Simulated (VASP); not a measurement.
# Al4B3P (C222) in VASP: relaxation of cell and atoms with PBE

Aim: the relaxation of cell and atoms of Al4B3P with PBE.

All numbers are computed with VASP 6.6.1; they aren't measurements. Logs are shortened: lines on timing, memory, paths and dates and some standing lists are left out, and cuts for length are marked.

**1. The cell of the first run**

The structure is orthorhombic, space group C222 (No. 21). The conventional cell has a = 6.051 Å, b = 6.517 Å, c = 5.227 Å, α = 90.00°, β = 90.00°, γ = 90.00°. Within 2.2 Å of Al (site symmetry 1) lie 2 B at 1.55 to 2.06 Å and 1 P at 2.03 Å and 1 Al at 2.17 Å. B (site symmetry 2) has 2 Al at 1.55 Å within 2.1 Å. B (site symmetry 222) has 4 Al at 2.06 Å within 2.7 Å. P (site symmetry 222) has 4 Al at 2.03 Å within 2.7 Å.

The cell was generated, and may not be a known phase.

**2. Relaxation of cell and atoms, PBE**

File INCAR:

```
SYSTEM = Al4B3P
PREC     = Accurate       ! precision mode
ENCUT    = 500            ! plane-wave cutoff, eV
EDIFF    = 1E-7           ! SCF threshold, eV
ISMEAR   = 0              ! smearing method
SIGMA    = 0.2            ! smearing width, eV
LREAL    = .False.        ! projectors in reciprocal space
LASPH    = .True.         ! aspherical terms in the spheres
NELM     = 120            ! most SCF steps
ALGO     = Normal         ! electronic algorithm
ISIF     = 3              ! what is computed and relaxed
LWAVE    = .False.        ! write WAVECAR
LCHARG   = .False.        ! write CHGCAR
GGA      = PE             ! functional
IBRION   = 2              ! ionic algorithm
NSW      = 36             ! ionic steps
EDIFFG   = -0.08          ! ionic threshold
GGA_COMPAT= .False.      
NELMIN   = 4
```

File KPOINTS:

```
regular mesh
0
Gamma
  4 4 3
  0 0 0
```

File POSCAR:

```
Al4B3P
1.0
    3.0254761100     -3.2583544000      0.0000000000
    3.0254761100      3.2583544000      0.0000000000
    0.0000000000      0.0000000000      5.2273544000
Al B P
4 3 1
Direct
    0.1759176500      0.6821835500      0.2791088600
    0.8240823500      0.3178164500      0.2791088600
    0.3178164500      0.8240823500      0.7208911400
    0.6821835500      0.1759176500      0.7208911400
    0.8011487700      0.1988512300      0.0000000000
    0.1988512300      0.8011487700      0.0000000000
    0.5000000000      0.5000000000      0.5000000000
    0.0000000000      0.0000000000      0.5000000000
```

Potentials or basis: VASP PAW PBE potentials, release 64 (Al, B, P).

Run with:

```console
cat potpaw_PBE.64/Al/POTCAR potpaw_PBE.64/B/POTCAR potpaw_PBE.64/P/POTCAR > POTCAR
mpirun -np 1 vasp_std > vasp.out
```

OUTCAR:

```text
SYSTEM = Al4B3P
   PREC = Accurate
   ENCUT = 500
   EDIFF = 1E-7
   ISMEAR = 0
   LREAL = .False.
   LASPH = .True.
   NELM = 120
   ISIF = 3
   GGA = PE
   IBRION = 2
   NSW = 36
   EDIFFG = -0.08
   NELMIN = 4

 ion  position               nearest neighbor table
   1  0.176  0.682  0.279-   6 1.55   8 2.03   7 2.06   2 2.17   3 2.46   3 3.04   2 3.33
   2  0.824  0.318  0.279-   5 1.55   8 2.03   7 2.06   1 2.17   4 2.46   4 3.04   1 3.33
   3  0.318  0.824  0.721-   6 1.55   8 2.03   7 2.06   4 2.17   1 2.46   1 3.04   4 3.33
   4  0.682  0.176  0.721-   5 1.55   8 2.03   7 2.06   3 2.17   2 2.46   2 3.04   3 3.33
   5  0.801  0.199  0.000-   2 1.55   4 1.55
   6  0.199  0.801  0.000-   1 1.55   3 1.55
   7  0.500  0.500  0.500-   1 2.06   2 2.06   3 2.06   4 2.06
   8  0.000  0.000  0.500-   1 2.03   2 2.03   3 2.03   4 2.03

  LATTYP: Found a base centered orthorhombic cell.
 ALAT       =     6.0509522200
 B/A-ratio  =     1.0769724439
 C/A-ratio  =     0.8638895516

  Lattice vectors:

 A1 = (   3.0254761100,  -3.2583544000,   0.0000000000)
 A2 = (   3.0254761100,   3.2583544000,   0.0000000000)
 A3 = (   0.0000000000,   0.0000000000,   5.2273544000)

Analysis of symmetry for initial positions (statically):
=====================================================================
 Subroutine PRICEL returns:
 Original cell was already a primitive cell.

 Routine SETGRP: Setting up the symmetry group for a
 base centered orthorhombic supercell.

 Subroutine GETGRP returns: Found  4 space group operations
 (whereof  4 operations were pure point group operations)
 out of a pool of  8 trial point group operations.

The static configuration has the point symmetry D_2 .

Analysis of symmetry for dynamics (positions and initial velocities):
=====================================================================
 Subroutine PRICEL returns:
 Original cell was already a primitive cell.

 Routine SETGRP: Setting up the symmetry group for a
 base centered orthorhombic supercell.

 Subroutine GETGRP returns: Found  4 space group operations
 (whereof  4 operations were pure point group operations)
 out of a pool of  8 trial point group operations.

The dynamic configuration has the point symmetry D_2 .

 Subroutine INISYM returns: Found  4 space group operations
 (whereof  4 operations are pure point group operations),
 and found     1 'primitive' translations

----------------------------------------------------------------------------------------

                                     Primitive cell

  volume of cell :     103.0633

  direct lattice vectors                    reciprocal lattice vectors
     3.025476110 -3.258354400  0.000000000     0.165263245 -0.153451693  0.000000000
     3.025476110  3.258354400  0.000000000     0.165263245  0.153451693  0.000000000
     0.000000000  0.000000000  5.227354400     0.000000000  0.000000000  0.191301359

  length of vectors
     4.446389444  4.446389444  5.227354400     0.225520204  0.225520204  0.191301359

  position of ions in fractional coordinates (direct lattice)
     0.175917650  0.682183550  0.279108860
     0.824082350  0.317816450  0.279108860
     0.317816450  0.824082350  0.720891140
     0.682183550  0.175917650  0.720891140
     0.801148770  0.198851230  0.000000000
     0.198851230  0.801148770  0.000000000
     0.500000000  0.500000000  0.500000000
     0.000000000  0.000000000  0.500000000

  ion indices of the primitive-cell ions
   primitive index   ion index
                 1           1
                 2           2
                 3           3
                 4           4
                 5           5
                 6           6
                 7           7
                 8           8

----------------------------------------------------------------------------------------

 KPOINTS: regular mesh

Automatic generation of k-mesh.
 Grid dimensions read from file:
 generate k-points for:    4    4    3

 Generating k-lattice:

  Cartesian coordinates                     Fractional coordinates (reciprocal lattice)
     0.041315811 -0.038362923  0.000000000     0.250000000  0.000000000  0.000000000
     0.041315811  0.038362923  0.000000000     0.000000000  0.250000000  0.000000000
     0.000000000  0.000000000  0.063767120     0.000000000  0.000000000  0.333333333

  Length of vectors
     0.056380051  0.056380051  0.063767120

  Shift w.r.t. Gamma in fractional coordinates (k-lattice)
     0.000000000  0.000000000  0.000000000

 Subroutine IBZKPT returns following result:
 ===========================================

 Found     14 irreducible k-points:

 Following reciprocal coordinates:
            Coordinates               Weight
  0.000000  0.000000  0.000000      1.000000
  0.250000  0.000000  0.000000      4.000000
  0.500000  0.000000  0.000000      2.000000
  0.250000  0.250000  0.000000      2.000000
  0.500000  0.250000  0.000000      4.000000
 -0.250000  0.250000  0.000000      2.000000
  0.500000  0.500000  0.000000      1.000000
  0.000000  0.000000  0.333333      2.000000
  0.250000  0.000000  0.333333      8.000000
  0.500000  0.000000  0.333333      4.000000
  0.250000  0.250000  0.333333      4.000000
  0.500000  0.250000  0.333333      8.000000
 -0.250000  0.250000  0.333333      4.000000
  0.500000  0.500000  0.333333      2.000000
   k-points           NKPTS =     14   k-points in BZ     NKDIM =     14   number of bands    NBANDS=     18
   number of dos      NEDOS =    301   number of ions     NIONS =      8
   total plane-waves  NPLWV =  40960
   dimension x,y,z NGX =    32 NGY =   32 NGZ =   40
   dimension x,y,z NGXF=    64 NGYF=   64 NGZF=   80
   ions per type =               4   3   1
   NGX,Y,Z   is equivalent  to a cutoff of  11.96, 11.96, 12.72 a.u.
   NGXF,Y,Z  is equivalent  to a cutoff of  23.93, 23.93, 25.44 a.u.
 SYSTEM =  Al4B3P
   PREC   = accura    normal or accurate (medium, high low for compatibility)
   ISTART =      0    job   : 0-new  1-cont  2-samecut
   ICHARG =      2    charge: 1-file 2-atom 10-const
   ISPIN  =      1    spin polarized calculation?
   LNONCOLLINEAR =      F non collinear calculations
   LSORBIT =      F    spin-orbit coupling
   LASPH  =      T    aspherical Exc in radial PAW
   ENCUT  =  500.0 eV  36.75 Ry    6.06 a.u.   8.11  8.11  9.53*2*pi/ulx,y,z
   NELM   =    120;   NELMIN=  4; NELMDL= -5     # of ELM steps
   EDIFF  = 0.1E-06   stopping-criterion for ELM
   LREAL  =      F    real-space projection
   EDIFFG = -.8E-01   stopping-criterion for IOM
   NSW    =     36    number of steps for IOM
   IBRION =      2    ionic relax: 0-MD 1-quasi-New 2-CG
   NFREE  =      1    steps in history (QN), initial steepest desc. (CG)
   ISIF   =      3    stress and relaxation
   ISYM   =      2    0-nonsym 1-usesym 2-fastsym
   POTIM  = 0.5000    time-step for ionic-motion
   TEBEG  =    0.0;   TEEND  =   0.0 temperature during run
   PSTRESS=    0.0 pullay stress
   NELECT =      26.0000    total number of electrons
   NUPDOWN=      -1.0000    fix difference up-down
   EMIN   =  10.00;   EMAX   =-10.00  energy-range for DOS
   EFERMI =   0.00;   METHOD = LEGACY
   ISMEAR =     0;   SIGMA  =   0.20  broadening in eV -4-tet -1-fermi 0-gaus
   EFERMI_NEDOS =   21; number of points for ismear=-14 and -15
   IALGO  =     38    algorithm
   IMIX   =      4    mixing-type and parameters
     AMIX     =   0.40;   BMIX     =  1.00
     AMIX_MAG =   1.60;   BMIX_MAG =  1.00
  volume/ion in A,a.u.               =      12.88        86.94
  Fermi-wavevector in a.u.,A,eV,Ry     =   1.034422  1.954775 14.558640  1.070030
  Thomas-Fermi vector in A             =   2.168717
   LORBIT       =      0    0 simple, 1 ext, 2 COOP (PROOUT), +10 PAW based schemes
   GGA     = PE    functional components
   LHFCALC =     F    Hartree Fock is set to
   AEXX    =    0.0000 exact exchange contribution
   IVDW    =     0    specifies the selected vdW correction
   LEPSILON=     F    determine dielectric tensor
   LRPA    =     F    only Hartree local field effects (RPA)
 conjugate gradient relaxation of ions
 non-spin polarized calculation
 Gauss-broadening in eV      SIGMA  =   0.20
  energy-cutoff  :      500.00
  volume of cell :      103.06
 maximum number of plane-waves:      2625
   NGX = 17   NGY = 17   NGZ = 19

--------------------------------------- Ionic step        1  -------------------------------------------

 number of electron      26.0000002 magnetization

 Free energy of the ion-electron system (eV)
  ---------------------------------------------------
  ext. energy  EPLUGINS =         0.00000000
  ---------------------------------------------------
  free energy    TOTEN  =       -14.45482124 eV

  energy without entropy =      -14.38799185  energy(sigma->0) =      -14.42140654

 E-fermi :   6.4762     XC(G=0): -10.2091

 val. band max:        6.4530185721   @ k =  -0.2500   0.2500   0.3333
 cond. band min:       6.5052649086   @ k =   0.2500   0.0000   0.0000
 fundamental gap:      0.0522463365
 Fermi energy:         6.4761815185

 k-point     1 :       0.0000    0.0000    0.0000
  band No.  band energies     occupation
      1      -7.2289      2.00000
      2      -1.9647      2.00000
      3      -1.1595      2.00000
      4      -0.8995      2.00000
      5      -0.5745      2.00000
      6       1.9990      2.00000
[... 10 lines left out ...]
     17       8.5992      0.00000
     18       8.6827      0.00000
[... 390 lines left out ...]
  FREE ENERGIE OF THE ION-ELECTRON SYSTEM (eV)
  ---------------------------------------------------
  free  energy   TOTEN  =       -25.5019631538 eV

  energy  without entropy=      -25.3723269866  energy(sigma->0) =      -25.43714507

 E-fermi :   3.2723     XC(G=0):  -8.7754

 val. band max:        3.2295330115   @ k =   0.5000   0.5000   0.0000
 cond. band min:       3.2983608497   @ k =  -0.2500   0.2500   0.0000
 fundamental gap:      0.0688278382
 Fermi energy:         3.2722573835

 k-point     1 :       0.0000    0.0000    0.0000
  band No.  band energies     occupation
      1      -7.7424      2.00000
      2      -4.5606      2.00000
      3      -3.7861      2.00000
      4      -2.8859      2.00000
      5      -2.4496      2.00000
      6      -0.3320      2.00000
[... 10 lines left out ...]
     17       5.6682      0.00000
     18       5.7376      0.00000
[... 256 lines left out ...]
      2      -4.4605      2.00000
      3      -4.1874      2.00000
      4      -3.5357      2.00000
      5      -2.4065      2.00000
      6      -0.9222      2.00000
[... 10 lines left out ...]
     17       5.4801      0.00000
     18       7.3587      0.00000

[... ionic steps 4 to 27 ...]

--------------------------------------- Ionic step       28  -------------------------------------------

 number of electron      26.0000000 magnetization

------------------------ aborting loop because EDIFF is reached ----------------------------------------

  FORCE on cell =-STRESS in cart. coord.  units (eV):
  Direction    XX          YY          ZZ          XY          YZ          ZX
  --------------------------------------------------------------------------------------
  -------------------------------------------------------------------------------------
  Total        0.4453773     -0.1251415      0.2165599      0.0000000      0.0000000      0.0000000
  in kB        5.6708060     -1.5933750      2.7573680      0.0000000      0.0000000      0.0000000
  external PRESSURE =       2.2782663 kB  Pullay stress =       0.0000000 kB
[... 69 lines left out ...]
  energy  without entropy=      -35.6060339194  energy(sigma->0) =      -35.62849990

--------------------------------------- Ionic step       30  -------------------------------------------

 number of electron      26.0000000 magnetization

 Free energy of the ion-electron system (eV)
  ---------------------------------------------------
  ext. energy  EPLUGINS =         0.00000000
  ---------------------------------------------------
  free energy    TOTEN  =       -35.65263359 eV

  energy without entropy =      -35.60769426  energy(sigma->0) =      -35.63016392

 E-fermi :   5.4257     XC(G=0):  -9.7262

 val. band max:        5.4017886826   @ k =   0.2500   0.0000   0.0000
 cond. band min:       5.4882521861   @ k =   0.5000   0.0000   0.0000
 fundamental gap:      0.0864635035
 Fermi energy:         5.4256970141

 k-point     1 :       0.0000    0.0000    0.0000
  band No.  band energies     occupation
      1      -6.7348      2.00000
      2      -3.2413      2.00000
      3      -1.8294      2.00000
      4      -1.6695      2.00000
      5      -0.0964      2.00000
      6       1.9455      2.00000
[... 10 lines left out ...]
     17       6.9977      0.00000
     18       7.5061      0.00000
[... 306 lines left out ...]
  FREE ENERGIE OF THE ION-ELECTRON SYSTEM (eV)
  ---------------------------------------------------
  free  energy   TOTEN  =       -35.6526335873 eV

  energy  without entropy=      -35.6076942569  energy(sigma->0) =      -35.63016392

 reached required accuracy - stopping structural energy minimisation
```

Run time: 8.3 min. Hardware: 1 thread of Intel Xeon 8481C, shared host; peak memory 0.2 GiB.

Results:

```yaml
Free_energy: -35.6526 eV
Relaxed_volume: 15.76 Å³/atom
Relaxed_cell: a = 4.500 Å, b = 4.500 Å, c = 6.387 Å, α = 90.00°, β = 90.00°, γ = 102.84°
Space_group_after_relaxing_to_0.1_Å: Cmmm (No. 65)
Energy_gained_by_relaxing: 2649.7 meV/atom
Ionic_steps: 30
Pressure_after_relaxing: 0.2 GPa
Largest_force_after_relaxing: 0.054 eV/Å
Band_gap_on_the_k_mesh: zero (bands 13 and 14 overlap by 0.69 eV)
```

Forces on the atoms (eV/Å):
```
Al   0.015  0.035  0.009
Al  -0.015 -0.035  0.009
Al  -0.015  0.035 -0.009
Al   0.015 -0.035 -0.009
B    0.000 -0.054  0.000
B    0.000  0.054  0.000
B    0.000  0.000  0.000
P    0.000  0.000  0.000
```

Step by step:
| step | energy change (eV) | largest force (eV/Å) | pressure (GPa) | volume (Å³) |
| --- | --- | --- | --- | --- |
| 1 | 0.0000 | 12.9983 | 92.19 | 103.06 |
| 2 | -10.6421 | 2.9794 | -2.23 | 247.36 |
| 3 | -11.0471 | 2.9959 | -2.21 | 237.43 |
| 4 | -11.4570 | 3.0504 | -2.15 | 227.96 |
| 5 | -14.5976 | 5.0503 | 5.90 | 158.66 |
| 6 | -14.0384 | 5.7178 | 25.37 | 129.24 |
| 7 | -14.5740 | 5.5004 | 9.02 | 151.85 |
| 8 | -14.6539 | 5.6539 | 11.37 | 147.01 |
| 9 | -17.4895 | 1.3178 | -8.13 | 182.40 |
| 10 | -17.5372 | 1.6507 | -6.67 | 177.20 |
| 11 | -18.9598 | 1.8346 | -3.17 | 163.69 |
| 12 | -19.3715 | 2.4484 | 2.47 | 152.97 |
| 13 | -20.0443 | 0.7872 | 1.33 | 151.66 |
| 14 | -20.0634 | 0.2371 | 1.36 | 151.41 |
| 15 | -20.2390 | 0.4369 | -2.44 | 154.85 |
| 16 | -20.2462 | 0.4730 | -3.24 | 155.63 |
| 17 | -20.3847 | 0.4179 | -3.17 | 152.51 |
| 18 | -20.4788 | 0.4943 | -3.05 | 148.69 |
| 19 | -20.4911 | 0.6115 | -2.94 | 146.90 |
| 20 | -20.6267 | 0.7149 | 0.08 | 139.56 |
| 21 | -20.6421 | 0.8495 | 1.68 | 136.33 |
| 22 | -20.7594 | 0.7216 | 2.02 | 133.57 |
| 23 | -20.9733 | 0.8713 | 3.62 | 125.34 |
| 24 | -21.1351 | 0.5207 | 0.39 | 126.59 |
| 25 | -21.1497 | 0.3915 | -0.84 | 127.11 |
| 26 | -21.1814 | 0.2438 | -0.28 | 126.37 |
| 27 | -21.1887 | 0.4108 | 0.20 | 125.81 |
| 28 | -21.1952 | 0.2533 | 0.23 | 125.83 |
| 29 | -21.1961 | 0.0885 | 0.21 | 125.83 |
| 30 | -21.1978 | 0.0537 | 0.17 | 126.11 |

Final structure:
```
CELL_PARAMETERS angstrom
2.80628 -3.51813 0.00000
2.80628 3.51813 0.00000
0.00000 0.00000 6.38686
ATOMIC_POSITIONS crystal
Al 0.28414 0.71488 0.27154
Al 0.71586 0.28512 0.27154
Al 0.28512 0.71586 0.72846
Al 0.71488 0.28414 0.72846
B 0.88448 0.11552 0.00000
B 0.11552 0.88448 0.00000
B 0.50000 0.50000 0.50000
P 0.00000 0.00000 0.50000
```

Caveat: the k points lie up to 0.36 Å⁻¹ apart in the final cell, too coarse for converged energies and pressures of a metal; the volume moved by over 15 % at a fixed basis, so the end points are rough; semilocal functionals underestimate gaps, and a narrow one can read as zero; the relaxation stopped at a loose force limit of 0.08 eV/Å, so its end isn't a converged minimum.

The gap in the log of VASP goes by the Fermi energy; the results here count the filled bands.